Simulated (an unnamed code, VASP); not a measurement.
## Bi2Te3: VASP beside the unnamed code

```xyz
5
Lattice="2.0215 1.0807 10.1138 -2.3645 1.1465 10.1796 -0.1145 -2.6847 10.2037" Properties=species:S:1:pos:R:3 pbc="T T T"
Bi   -0.1830   -0.1830   12.1988
Bi   -0.2745   -0.2745   18.2982
Te    0.0000    0.0000    0.0000
Te   -0.0958   -0.0958    6.3891
Te   -0.3616   -0.3616   24.1079
```

Change from the starting cell: equal xy, yz and zx shear strains of -3 %, crystal datasets.

Alike in both runs: task electric field gradients; functional PBE; k mesh 7 × 7 × 7; occupations fermi-dirac, width 0.08 eV; no spin polarisation.

```csv
,VASP,unnamed code
version,VASP 6.6.1,unnamed code
potentials or method,"VASP PAW PBE potentials, release 64 (Bi_d, Te), cutoff 520 eV","all-electron PAW with datasets made for the crystal, scalar-relativistic"
```

The unnamed code gave:

```
pressure (GPa)                                                : 2.0
traceless stress, the component that is largest in VASP (GPa) : 1.71
rms of the force components (eV/Å)                            : 0.092
size of Vzz on the site where it differs most (V/Å²)          : 101.6
```

Q: Which values does VASP return?

A: Pressure (GPa): 2.0; traceless stress, the component that is largest in VASP (GPa): 1.71; rms of the force components (eV/Å): 0.091; size of Vzz on the site where it differs most (V/Å²): 97.3.

Atom by atom the forces differ by 0.005 eV/Å (rms over components). The unnamed code ran all-electron here, and VASP with PAW potentials.

Spin-orbit coupling is off throughout.

Cost of the runs:

- unnamed code: 50 s of wall time on 2 threads of an Arm Neoverse V1, started by `dft run input.yaml --threads 2 --pin off --max-ram 6144MiB --backend cpu --events-out ev --progress --plain --runs-dir out`.

Each run was timed once on a host shared with other jobs, which can slow it. A time includes anything else that the run computed. The unnamed code was a development build.
